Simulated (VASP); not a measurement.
# Fe3N2 (P4mm) in VASP: single point with PBE

Aim: the single point of Fe3N2 with PBE.

Program: VASP 6.6.1. These are calculated values, not measurements. Logs are shortened: lines on timing, memory, paths and dates and some standing lists are left out, and cuts for length are marked.

## (1) The cell of the first run

Symmetry: P4mm, No. 99, tetragonal system. Conventional cell: a = 3.364 Å, b = 3.364 Å, c = 4.699 Å, α = 90.00°, β = 90.00°, γ = 90.00°. Within 2.6 Å of Fe (site symmetry 2mm) lie 4 N at 1.91 to 1.92 Å and 6 Fe at 2.38 to 2.56 Å. Fe (site symmetry 4mm) has 5 N at 1.87 to 2.58 Å and 4 Fe at 2.56 Å within 2.6 Å. Within 2.5 Å of N (site symmetry 4mm) lie 5 Fe at 1.87 to 1.91 Å. Within 2.6 Å of N (site symmetry 4mm) lie 8 Fe at 1.92 to 2.58 Å.

The cell was generated, and may not be a known phase.

## (2) Single point, PBE, collinear spin, ferromagnetic start

Input file INCAR:

```
SYSTEM = Fe3N2
PREC = Accurate ; ENCUT = 600
EDIFF = 1E-6 ; ISMEAR = 0
SIGMA = 0.15 ; LREAL = .False.
LASPH = .True. ; NELM = 200
ALGO = Normal ; ISIF = 2
LWAVE = .False. ; LCHARG = .True.
ISPIN = 2 ; MAGMOM = 4 4 4 0 0
LORBIT = 11 ; LMAXMIX = 4
GGA = PE ; LELF = .True.
LVHAR = .True. ; NBANDS = 29
GGA_COMPAT = .False.
```

Input file KPOINTS:

```
Automatic mesh
0
Gamma
  4 4 3
  0 0 0
```

Input file POSCAR:

```
Fe3N2
1.0
    3.3635494539      0.0000000000      0.0000000000
    0.0000000000      3.3635494539      0.0000000000
    0.0000000000      0.0000000000      4.6993921129
Fe N
3 2
Direct
    0.5000000000      0.0000000000      0.9711235925
    0.0000000000      0.5000000000      0.9711235925
    0.0000000000      0.0000000000      0.3805344646
    0.0000000000      0.0000000000      0.7774933504
    0.5000000000      0.5000000000      0.1697249201
```

Potentials or basis: VASP PAW PBE potentials, release 64 (Fe, N).

Command:

```console
$ cat potpaw_PBE.64/Fe/POTCAR potpaw_PBE.64/N/POTCAR > POTCAR
$ mpirun -np 1 vasp_std > vasp.out
```

OUTCAR:

```text
SYSTEM = Fe3N2
   PREC = Accurate
   ENCUT = 600
   EDIFF = 1E-6
   ISMEAR = 0
   LREAL = .False.
   LASPH = .True.
   NELM = 200
   ISIF = 2
   ISPIN = 2
   LORBIT = 11
   GGA = PE

 ion  position               nearest neighbor table
   1  0.500  0.000  0.971-   4 1.91   4 1.91   5 1.92   5 1.92   2 2.38   2 2.38   2 2.38   2 2.38
                             3 2.56   3 2.56
   2  0.000  0.500  0.971-   4 1.91   4 1.91   5 1.92   5 1.92   1 2.38   1 2.38   1 2.38   1 2.38
                             3 2.56   3 2.56
   3  0.000  0.000  0.381-   4 1.87   2 2.56   1 2.56   2 2.56   1 2.56
   4  0.000  0.000  0.777-   3 1.87   2 1.91   1 1.91   2 1.91   1 1.91
   5  0.500  0.500  0.170-   1 1.92   2 1.92   1 1.92   2 1.92

  LATTYP: Found a simple tetragonal cell.
 ALAT       =     3.3635494539
 C/A-ratio  =     1.3971526738

  Lattice vectors:

 A1 = (   3.3635494539,   0.0000000000,   0.0000000000)
 A2 = (   0.0000000000,   3.3635494539,   0.0000000000)
 A3 = (   0.0000000000,   0.0000000000,   4.6993921129)

Analysis of symmetry for initial positions (statically):
=====================================================================
 Subroutine PRICEL returns:
 Original cell was already a primitive cell.

 Routine SETGRP: Setting up the symmetry group for a
 simple tetragonal supercell.

 Subroutine GETGRP returns: Found  8 space group operations
 (whereof  8 operations were pure point group operations)
 out of a pool of 16 trial point group operations.

The static configuration has the point symmetry C_4v.

Analysis of symmetry for dynamics (positions and initial velocities):
=====================================================================
 Subroutine PRICEL returns:
 Original cell was already a primitive cell.

 Routine SETGRP: Setting up the symmetry group for a
 simple tetragonal supercell.

 Subroutine GETGRP returns: Found  8 space group operations
 (whereof  8 operations were pure point group operations)
 out of a pool of 16 trial point group operations.

The dynamic configuration has the point symmetry C_4v.

Analysis of structural, dynamic, and magnetic symmetry:
=====================================================================
 Subroutine PRICEL returns:
 Original cell was already a primitive cell.

 Routine SETGRP: Setting up the symmetry group for a
 simple tetragonal supercell.

 Subroutine GETGRP returns: Found  8 space group operations
 (whereof  8 operations were pure point group operations)
 out of a pool of 16 trial point group operations.

The overall configuration has the point symmetry C_4v.

 Subroutine INISYM returns: Found  8 space group operations
 (whereof  8 operations are pure point group operations),
 and found     1 'primitive' translations

----------------------------------------------------------------------------------------

                                     Primitive cell

  volume of cell :      53.1664

  direct lattice vectors                    reciprocal lattice vectors
     3.363549454  0.000000000  0.000000000     0.297304979  0.000000000  0.000000000
     0.000000000  3.363549454  0.000000000     0.000000000  0.297304979  0.000000000
     0.000000000  0.000000000  4.699392113     0.000000000  0.000000000  0.212793480

  length of vectors
     3.363549454  3.363549454  4.699392113     0.297304979  0.297304979  0.212793480

  position of ions in fractional coordinates (direct lattice)
     0.500000000  0.000000000  0.971123592
     0.000000000  0.500000000  0.971123592
     0.000000000  0.000000000  0.380534465
     0.000000000  0.000000000  0.777493350
     0.500000000  0.500000000  0.169724920

  ion indices of the primitive-cell ions
   primitive index   ion index
                 1           1
                 2           2
                 3           3
[... 26 lines left out ...]

 Found     12 irreducible k-points:

 Following reciprocal coordinates:
            Coordinates               Weight
  0.000000  0.000000  0.000000      1.000000
  0.250000  0.000000  0.000000      4.000000
  0.500000  0.000000  0.000000      2.000000
  0.250000  0.250000  0.000000      4.000000
  0.500000  0.250000  0.000000      4.000000
  0.500000  0.500000  0.000000      1.000000
  0.000000  0.000000  0.333333      2.000000
  0.250000  0.000000  0.333333      8.000000
  0.500000  0.000000  0.333333      4.000000
  0.250000  0.250000  0.333333      8.000000
  0.500000  0.250000  0.333333      8.000000
  0.500000  0.500000  0.333333      2.000000
   k-points           NKPTS =     12   k-points in BZ     NKDIM =     12   number of bands    NBANDS=     29
   number of dos      NEDOS =    301   number of ions     NIONS =      5
   total plane-waves  NPLWV =  31360
   dimension x,y,z NGX =    28 NGY =   28 NGZ =   40
   dimension x,y,z NGXF=    56 NGYF=   56 NGZF=   80
   ions per type =               3   2
   NGX,Y,Z   is equivalent  to a cutoff of  13.84, 13.84, 14.15 a.u.
   NGXF,Y,Z  is equivalent  to a cutoff of  27.68, 27.68, 28.30 a.u.
 SYSTEM =  Fe3N2
   PREC   = accura    normal or accurate (medium, high low for compatibility)
   ISTART =      0    job   : 0-new  1-cont  2-samecut
   ICHARG =      2    charge: 1-file 2-atom 10-const
   ISPIN  =      2    spin polarized calculation?
   LNONCOLLINEAR =      F non collinear calculations
   LSORBIT =      F    spin-orbit coupling
   LASPH  =      T    aspherical Exc in radial PAW
   ENCUT  =  600.0 eV  44.10 Ry    6.64 a.u.   6.72  6.72  9.39*2*pi/ulx,y,z
   NELM   =    200;   NELMIN=  2; NELMDL= -5     # of ELM steps
   EDIFF  = 0.1E-05   stopping-criterion for ELM
   LREAL  =      F    real-space projection
   EDIFFG = 0.1E-04   stopping-criterion for IOM
   NSW    =      0    number of steps for IOM
   IBRION =     -1    ionic relax: 0-MD 1-quasi-New 2-CG
   NFREE  =      0    steps in history (QN), initial steepest desc. (CG)
   ISIF   =      2    stress and relaxation
   ISYM   =      2    0-nonsym 1-usesym 2-fastsym
   POTIM  = 0.5000    time-step for ionic-motion
   TEBEG  =    0.0;   TEEND  =   0.0 temperature during run
   PSTRESS=    0.0 pullay stress
   NELECT =      34.0000    total number of electrons
   NUPDOWN=      -1.0000    fix difference up-down
   EMIN   =  10.00;   EMAX   =-10.00  energy-range for DOS
   EFERMI =   0.00;   METHOD = LEGACY
   ISMEAR =     0;   SIGMA  =   0.15  broadening in eV -4-tet -1-fermi 0-gaus
   EFERMI_NEDOS =   21; number of points for ismear=-14 and -15
   IALGO  =     38    algorithm
   IMIX   =      4    mixing-type and parameters
     AMIX     =   0.40;   BMIX     =  1.00
     AMIX_MAG =   1.60;   BMIX_MAG =  1.00
  volume/ion in A,a.u.               =      10.63        71.76
  Fermi-wavevector in a.u.,A,eV,Ry     =   1.410442  2.665350 27.066721  1.989348
  Thomas-Fermi vector in A             =   2.532396
   LORBIT       =     11    0 simple, 1 ext, 2 COOP (PROOUT), +10 PAW based schemes
   GGA     = PE    functional components
   LHFCALC =     F    Hartree Fock is set to
   AEXX    =    0.0000 exact exchange contribution
   IVDW    =     0    specifies the selected vdW correction
   LEPSILON=     F    determine dielectric tensor
   LRPA    =     F    only Hartree local field effects (RPA)
 spin polarized calculation
 Gauss-broadening in eV      SIGMA  =   0.15
  energy-cutoff  :      600.00
  volume of cell :       53.17
 maximum number of plane-waves:      1793
 NGX is ok and might be reduce to    28

 number of electron      34.0000000 magnetization      12.0000000

 number of electron      33.9999976 magnetization       3.9310097

 Free energy of the ion-electron system (eV)
  ---------------------------------------------------
  ext. energy  EPLUGINS =         0.00000000
  ---------------------------------------------------
  free energy    TOTEN  =       -40.08783904 eV

  energy without entropy =      -40.04824599  energy(sigma->0) =      -40.06804251

 E-fermi :   5.7224     XC(G=0): -11.9668

 val. band max:        5.7039441101   @ k =   0.2500   0.2500   0.3333
 cond. band min:       5.7433919194   @ k =   0.0000   0.0000   0.0000
 fundamental gap:      0.0394478093
 Fermi energy:         5.7224119229

 spin component 1

 k-point     1 :       0.0000    0.0000    0.0000
  band No.  band energies     occupation
      1     -11.4244      1.00000
      2     -10.0474      1.00000
      3      -1.5803      1.00000
      4      -0.9637      1.00000
      5      -0.6166      1.00000
      6      -0.6166      1.00000
[... 373 lines left out ...]
     28      17.4491      0.00000
     29      17.4491      0.00000
 Fermi energy:         5.7224119229

 spin component 2

 k-point     1 :       0.0000    0.0000    0.0000
  band No.  band energies     occupation
      1     -11.3766      1.00000
      2      -9.9818      1.00000
      3      -1.3440      1.00000
      4      -0.6781      1.00000
      5      -0.3556      1.00000
      6      -0.3556      1.00000
[... 373 lines left out ...]
     28      17.6117      0.00000
     29      17.6117      0.00000

------------------------ aborting loop because EDIFF is reached ----------------------------------------

  FORCE on cell =-STRESS in cart. coord.  units (eV):
  Direction    XX          YY          ZZ          XY          YZ          ZX
  --------------------------------------------------------------------------------------
  -------------------------------------------------------------------------------------
  Total        0.5404016      0.5404016      0.4106543      0.0000000     -0.0000000      0.0000000
  in kB       16.2850809     16.2850809     12.3751249      0.0000000     -0.0000000      0.0000000
  external PRESSURE =      14.9817622 kB  Pullay stress =       0.0000000 kB

 VOLUME and BASIS-vectors are now :
 -----------------------------------------------------------------------------
  energy-cutoff  :      600.00
  volume of cell :       53.17
      direct lattice vectors                 reciprocal lattice vectors
     3.363549454  0.000000000  0.000000000     0.297304979  0.000000000  0.000000000
     0.000000000  3.363549454  0.000000000     0.000000000  0.297304979  0.000000000
     0.000000000  0.000000000  4.699392113     0.000000000  0.000000000  0.212793480

 POSITION                                       TOTAL-FORCE (eV/Angst)
 -----------------------------------------------------------------------------------
      1.68177      0.00000      4.56369         0.000000      0.000000     -0.020951
      0.00000      1.68177      4.56369        -0.000000     -0.000000     -0.020951
      0.00000      0.00000      1.78828         0.000000     -0.000000     -0.034430
      0.00000      0.00000      3.65375         0.000000     -0.000000     -0.055875
      1.68177      1.68177      0.79760         0.000000     -0.000000      0.132206
 -----------------------------------------------------------------------------------
    total drift:                               -0.000000      0.000000      0.000432

  FREE ENERGIE OF THE ION-ELECTRON SYSTEM (eV)
  ---------------------------------------------------
  free  energy   TOTEN  =       -40.0878390395 eV

  energy  without entropy=      -40.0482459889  energy(sigma->0) =      -40.06804251

 total charge

# of ion       s       p       d       tot
------------------------------------------
    1        0.479   0.736   6.592   7.807
    2        0.479   0.736   6.592   7.807
    3        0.350   0.370   6.228   6.949
    4        1.248   2.439   0.000   3.688
    5        1.260   2.336   0.000   3.596
--------------------------------------------------
tot          3.817   6.617  19.412  29.847

 magnetization (x)

# of ion       s       p       d       tot
------------------------------------------
    1        0.007  -0.009   0.410   0.408
    2        0.007  -0.009   0.410   0.408
    3        0.054   0.022   2.909   2.986
    4       -0.000  -0.014   0.000  -0.014
    5        0.020   0.043   0.000   0.063
--------------------------------------------------
tot          0.088   0.033   3.730   3.851
```

Wall time 50 s (1 thread of Intel Xeon (Emerald Rapids), shared host); peak memory 0.21 GiB.

Results:

```
Free energy                                           : -40.0878 eV
Pressure                                              : 1.5 GPa
Largest force                                         : 0.132 eV/Å
Net moment                                            : 3.93 μB per cell
Site moments                                          : Fe +0.41, +2.99 (each value once); N -0.01, +0.06 μB
Valence electrons inside the program's atomic spheres : Fe 7.81, 6.95 (each value once); N 3.69, 3.60
```

Forces in eV/Å, atoms in the order of the input:
```
Fe   0.000  0.000 -0.021
Fe   0.000  0.000 -0.021
Fe   0.000  0.000 -0.034
N    0.000  0.000 -0.056
N    0.000  0.000  0.132
```

Caveat: the k points lie up to 0.47 Å⁻¹ apart; the run started ferromagnetic, and an antiferromagnetic order may lie lower in energy. With open d or f shells a metallic result of PBE can be an artefact of self-interaction; +U or a hybrid may open a gap.
